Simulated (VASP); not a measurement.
InP, 8 atoms in the cell. The typed cell holds 8 atoms: a = 8.289 Å, b = 8.289 Å, c = 4.144 Å, α = 60.00°, β = 60.00°, γ = 60.00°. 

| Quantity | Value |
| --- | --- |
| Program | VASP 6.6.1 |
| Task | single point |
| Functional | r2SCAN |
| Potentials or basis | VASP PAW PBE potentials, release 64 (In_d, P) |
| Cutoff | 440 eV |
| k mesh | 2 × 2 × 2 |
| Occupations | gaussian, width 0.01 eV |
| Spin | no spin polarisation |
| Dipole correction | no |
| Further INCAR settings | ALGO = Normal; EDIFF = 1e-06; NBANDS = 46 |

Potentials or basis: VASP PAW PBE potentials, release 64 (In_d, P).

Launch:

```sh
$ cat potpaw_PBE.64/In_d/POTCAR potpaw_PBE.64/P/POTCAR > POTCAR
$ cp INCAR.step1 INCAR
$ mpirun -np 1 vasp_std > vasp.out
$ cp INCAR.step2 INCAR
$ mpirun -np 1 vasp_std > vasp.out
```

Hardware: 1 thread of Intel(R) Xeon(R) 6975P-C (Granite Rapids), on a shared host.

How long does it take, and how much memory?

Wall time 2.9 min on 1 thread of Intel(R) Xeon(R) 6975P-C (Granite Rapids), with other jobs on the host, peak memory 0.34 GiB. Counts: k points 8.
